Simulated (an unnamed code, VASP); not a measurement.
# Two plane-wave programs on NbH2

```xyz
3
Lattice="0.1866 2.3558 2.3558 2.3558 0.1866 2.3558 2.3558 2.3558 0.1866" Properties=species:S:1:pos:R:3 pbc="T T T"
Nb    0.0000    0.0000    0.0000
H     1.2245    1.2245    1.2245
H     3.6736    3.6736    3.6736
```

Alike in both runs: task single point; functional PBEsol; k mesh 16 × 16 × 16; occupations gaussian, width 0.15 eV; no spin polarisation.

```csv
,VASP,unnamed code
version,VASP 6.6.1,unnamed code
potentials or method,"VASP PAW PBE potentials, release 64 (Nb_sv, H)","scalar-relativistic, plane waves, PAW"
plane-wave cutoff (eV),520,520
valence electrons in the cell,15,15
```

The unnamed code gave:

```
gap on the k mesh at the Fermi level (eV)                     : none
pressure (GPa)                                                : 3.7
traceless stress, the component that is largest in VASP (GPa) : -10.30
rms of the force components (eV/Å)                            : 0.258
```

Task: Estimate VASP's values.

Result: gap on the k mesh at the Fermi level (eV): none; pressure (GPa): 3.2; traceless stress, the component that is largest in VASP (GPa): -10.30; rms of the force components (eV/Å): 0.258.

VASP's potentials were made for PBE, not for PBEsol. Atom by atom the forces differ by 0.000 eV/Å (rms over components). A gap of «none» marks a metal or a gap that the smearing closes.

Cost of the runs:

|  | VASP | unnamed code |
| --- | --- | --- |
| wall time | not given | 13 s |
| run on | 1 core | 1 thread |
| processor | Intel Xeon 6975P-C (Granite Rapids) | Arm Neoverse N1 |
| launch command | `mpirun -np 1 vasp_std > vasp.out` | `dft run input.yaml --threads 1 --pin off --max-ram 2048MiB --backend cpu --events-out ev --progress --plain --runs-dir out` |

Each run was timed once on a shared host, so it is rough. A run may also have computed things that aren't shown. The unnamed code was a development build.
